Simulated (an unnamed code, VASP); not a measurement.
B in VASP and in the unnamed code

File INCAR:

```
PREC = Accurate
ENCUT = 600
EDIFF = 1E-6
ISMEAR = 0
SIGMA = 0.1
LREAL = False
LASPH = True
NELM = 80
ALGO = Normal
ISIF = 3
LWAVE = False
LCHARG = False
GGA = PE
IBRION = 2
NSW = 100
EDIFFG = -0.01
```

KPOINTS

```
regular mesh
0
Gamma
  36 36 14
```

POSCAR

```
B
1.0
    1.7113014748      0.0000000000      0.0000000000
   -0.8556507374      1.4820305507      0.0000000000
    0.0000000000      0.0000000000      3.9346418976
B
1
Direct
    0.0000000000      0.0000000000      0.0000000000
```

Input for the unnamed code:

```yaml
crystal:
  lattice:
    - [1.7113014748, 0.0, 0.0]
    - [-0.8556507374, 1.4820305507, 0.0]
    - [0.0, 0.0, 3.9346418976]
  atoms:
    - { symbol: B, position: [0.0, 0.0, 0.0] }
basis:
  ecutwfc: 420
kpoints:
  mp_grid: { grid: [36, 36, 14] }
hamiltonian:
  xc: pbe
scf:
  occupations: { method: gaussian, width: 0.1 }
output:
  forces: true
  stress: true
  eigenvalues: true
relax:
  adjacent_minimum: "off"
  f_tol: 0.01
  max_steps: 80
  cell: { stress_tol: 0.05 }
```

Alike in both runs: task relaxation of cell and atoms; functional PBE; k mesh 36 × 36 × 14; occupations gaussian, width 0.1 eV; no spin polarisation.

|  | VASP | unnamed code |
| --- | --- | --- |
| version | VASP 6.6.1 | unnamed code |
| potentials or method | VASP PAW PBE potentials, release 64 (B) | scalar-relativistic, plane waves, PAW |
| plane-wave cutoff (eV) | 600 | 420 |
| valence electrons in the cell | 3 | 3 |

|  | VASP | unnamed code | unnamed code less VASP |
| --- | --- | --- | --- |
| gap on the k mesh at the Fermi level, each at its own relaxed structure (eV) | none | none | - |
| relaxed volume (Å³/atom) | 9.99 | 10.14 | +0.154 |
| relaxed length of the cell vector where the two differ most in proportion (Å) | 3.935 | 3.995 | +0.0604 |

A gap of «none» marks a metal or a gap that the smearing closes.
